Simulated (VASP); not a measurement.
# Al3BP4: relaxation of cell and atoms with PBE

Crystal: Al3BP4.

```xyz
8
Lattice="5.2681 0.0000 0.0000 0.0000 5.2681 0.0000 0.0000 0.0000 5.2681" Properties=species:S:1:pos:R:3 pbc="T T T"
Al    2.6341    0.0000    0.0000
Al    0.0000    0.0000    2.6341
Al    0.0000    2.6341    0.0000
B     0.0000    0.0000    0.0000
P     1.3174    1.3174    1.3174
P     3.9507    3.9507    1.3174
P     3.9507    1.3174    3.9507
P     1.3174    3.9507    3.9507
```

The cell was generated, and may not be a known phase.

| Property | Result |
| --- | --- |
| Program | VASP 6.6.1 |
| Task | relaxation of cell and atoms |
| Functional | PBE |
| Potentials or basis | VASP PAW PBE potentials, release 64 (Al, B, P) |
| Cutoff | 500 eV |
| k mesh | 3 × 3 × 3 |
| Occupations | gaussian, width 0.2 eV |
| Spin | no spin polarisation |
| Dipole correction | no |
| Further INCAR settings | ALGO = Normal; EDIFF = 1e-07; IBRION = 2; EDIFFG = -0.08; NSW = 36; ISIF = 3 |

| Property | Result |
| --- | --- |
| Relaxed volume | 22.82 Å³/atom |
| Relaxed cell | a = 5.673 Å, b = 5.673 Å, c = 5.673 Å, α = 90.00°, β = 90.00°, γ = 90.00° |
| Space group after relaxing (to 0.1 Å) | P-43m (No. 215) |
| Energy gained by relaxing | 123.3 meV/atom |
| Ionic steps | 10 |
| Pressure after relaxing | 0.0 GPa |
| Largest force after relaxing | 0.007 eV/Å |
| Band gap on the k mesh | 1.50 eV |

Forces in eV/Å, atoms in the order of the input:
```
Al   0.000  0.000  0.000
Al   0.000  0.000  0.000
Al   0.000  0.000  0.000
B    0.000  0.000  0.000
P   -0.004 -0.004 -0.004
P    0.004  0.004 -0.004
P    0.004 -0.004  0.004
P   -0.004  0.004  0.004
```

The path:
```tsv
step	energy change (eV)	largest force (eV/Å)	pressure (GPa)	volume (Å³)
1	0.0000	0.4244	6.65	146.21
2	-0.2535	1.1838	-2.31	162.85
3	-0.2692	1.0472	-0.78	159.33
4	-0.4696	0.9037	-0.61	162.52
5	-0.8884	0.3651	0.30	172.34
6	-0.3373	2.0607	4.44	193.16
7	-0.9641	0.0010	1.18	176.39
8	-0.9703	0.1343	1.42	177.99
9	-0.9389	0.2386	-2.20	190.71
10	-0.9865	0.0065	-0.02	182.59
```

Final structure:
```
Al B P
1.0
     5.67321    0.00000    0.00000
     0.00000    5.67321    0.00000
     0.00000    0.00000    5.67321
Al B P
3 1 4
Cartesian
  2.8366 0.0000 0.0000
  0.0000 0.0000 2.8366
  0.0000 2.8366 0.0000
  0.0000 0.0000 0.0000
  1.2098 1.2098 1.2098
  4.4634 4.4634 1.2098
  4.4634 1.2098 4.4634
  1.2098 4.4634 4.4634
```

Levels at points of the mesh, in eV from the valence-band top:
```tsv
k point	band 12	band 13	band 14	band 15	band 16	band 17	band 18	band 19	band 20	band 21
(0.00, 0.00, 0.00)	-1.89	-1.89	0.00	0.00	0.00	1.50	2.40	2.40	2.40	3.61
```

Run time: 2.6 min on 1 thread of Intel Xeon 8481C (shared host), peak memory 0.24 GiB.

Caveat: the volume moved by over 15 % at a fixed basis, so the end points are rough; an odd mesh through Γ misses points on the zone boundary, where band edges can lie.
